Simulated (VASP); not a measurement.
Set up this calculation in VASP 6.6.1, as the native input.

```
Task                   : single point
Functional             : LDA
Potentials or basis    : VASP PAW LDA potentials, release 64 (Ge_d, Pd)
Cutoff                 : 500 eV
k mesh                 : 5 × 5 × 5
Occupations            : fermi-dirac, width 0.05 eV
Spin                   : no spin polarisation
Dipole correction      : no
Further INCAR settings : ALGO = Normal; EDIFF = 1e-06; NBANDS = 19
```

The structure of GePd lies in POSCAR:

```
GePd
1.0
    3.1716700000      0.0000000000      0.0000000000
    0.0000000000      3.1716700000      0.0000000000
    0.0000000000      0.0000000000      3.1716700000
Ge Pd
1 1
Direct
    0.0000000000      0.0000000000      0.0000000000
    0.5000000000      0.5000000000      0.5000000000
```

One way to write it, as run:

INCAR

```
SYSTEM = GePd
PREC = Accurate
ENCUT = 500
EDIFF = 1E-6
ISMEAR = -1
SIGMA = 0.05
LREAL = .FALSE.
LASPH = .TRUE.
NELM = 120
ALGO = Normal
ISIF = 2
LWAVE = .FALSE.
LCHARG = .FALSE.
NBANDS = 19
GGA_COMPAT = .FALSE.
```

KPOINTS

```
Automatic mesh
0
G
  5 5 5
  0 0 0
```

Potentials or basis: VASP PAW LDA potentials, release 64 (Ge_d, Pd).

Run with:

```console
$ cat potpaw_LDA.64/Ge_d/POTCAR potpaw_LDA.64/Pd/POTCAR > POTCAR
$ mpirun -np 1 vasp_std > vasp.out
```

Results of the run:

* Pressure: -11.1 GPa
* Band gap on the k mesh: zero (band 12 reaches 11.03 eV, above the bottom of band 13 at 8.39 eV)

Caveat: the k points lie up to 0.40 Å⁻¹ apart.

Run time: 5 s on 1 thread of Intel(R) Xeon(R) Platinum 8259CL CPU @ 2.50GHz (Skylake/Cascade Lake), on a shared host, peak memory 0.12 GiB.
